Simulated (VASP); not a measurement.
Here is a VASP 6.6.1 calculation.

Contents of INCAR:

```
SYSTEM = HC12
PREC = Accurate
ENCUT = 520
EDIFF = 1E-7
ISMEAR = 0
SIGMA = 0.05
LREAL = Auto
LASPH = .True.
NELM = 60
ALGO = Normal
ISIF = 2
LWAVE = .False.
LCHARG = .False.
LDIPOL = .True.
IDIPOL = 3
DIPOL = 0.5 0.5 0.295
NBANDS = 68
```

The input KPOINTS:

```
regular mesh
0
Gamma
  6 4 1
  0 0 0
```

POSCAR

```
HC12
1.0
    4.8892663280      0.0000000000      0.0000000000
   -2.4446331640      6.7739291692      0.0000000000
    0.0000000000      0.0000000000     22.7684096771
C H
24 2
Direct
    0.4020794403      0.3041588806      0.1756820110
    0.4020794403      0.8041588805      0.1756820110
    0.9020794403      0.3041588806      0.1756820110
    0.9020794403      0.8041588805      0.1756820110
    0.1630408159      0.3260816317      0.2059829668
    0.1630408159      0.8260816317      0.2059829668
    0.6630408159      0.3260816317      0.2059829668
    0.6630408159      0.8260816317      0.2059829668
    0.1846395683      0.3692791367      0.2666259491
    0.1846395683      0.8692791367      0.2666259491
    0.6846395683      0.3692791367      0.2666259491
    0.6846395683      0.8692791367      0.2666259491
    0.4461625696      0.3923265051      0.2960492075
    0.4461625696      0.8923265051      0.2960492075
    0.9461625696      0.3923265051      0.2960492075
    0.9461625696      0.8923265051      0.2960492075
    0.4715644646      0.4431294558      0.3591099590
    0.4715644646      0.9431294558      0.3591099590
    0.9715644646      0.4431294558      0.3591099590
    0.9715644646      0.9431294558      0.3591099590
    0.2327030006      0.4654044969      0.3851129614
    0.2327030006      0.9654044969      0.3851129614
    0.7327030006      0.4654044969      0.3851129614
    0.7327030006      0.9654044969      0.3851129614
    0.2327030006      0.8616074230      0.4610954312
    0.2327030006      1.0692015708      0.4610954312
```

Potentials or basis: VASP PAW LDA potentials, release 64 (C, H).

Launch:

```sh
$ cat potpaw_LDA.64/C/POTCAR potpaw_LDA.64/H/POTCAR > POTCAR
$ mpirun -np 1 vasp_std > vasp.out
```

Predict the band gap on the k mesh.

zero (bands 49 and 50 overlap by 0.04 eV).

What does it give for the largest force?

3.679 eV/Å.

Forces on the atoms (eV/Å):
```
C    0.014  0.326  1.911
C    0.305  0.330  1.939
C   -0.014  0.379  1.885
C   -0.306  0.397  1.937
C    0.008 -0.749 -3.548
C   -0.001 -0.788 -3.594
C   -0.003 -0.740 -3.498
C    0.008 -0.664 -3.003
C   -0.020  0.367  1.529
C   -0.039  0.250  1.112
C    0.017  0.371  1.511
C    0.024  0.369  1.277
C    0.017  0.025  0.097
C   -0.084  0.316  0.690
C   -0.013  0.059  0.060
C    0.095  0.148  0.676
C    0.014 -0.040 -0.321
C    1.317 -0.016 -0.466
C    0.007 -0.102 -0.397
C   -1.333 -0.382 -0.462
C   -0.071  0.155  0.523
C   -0.166  0.075  2.749
C    0.043  0.110  0.372
C    0.108  0.105  0.626
H   -0.665  1.728 -1.513
H    0.739 -2.031 -2.091
```

Timing: the LDA single point behind this (26 atoms in its input) took 41 min on one MPI rank of Intel Xeon Platinum 8259CL (Skylake/Cascade Lake). The host was shared, so the time is rough.
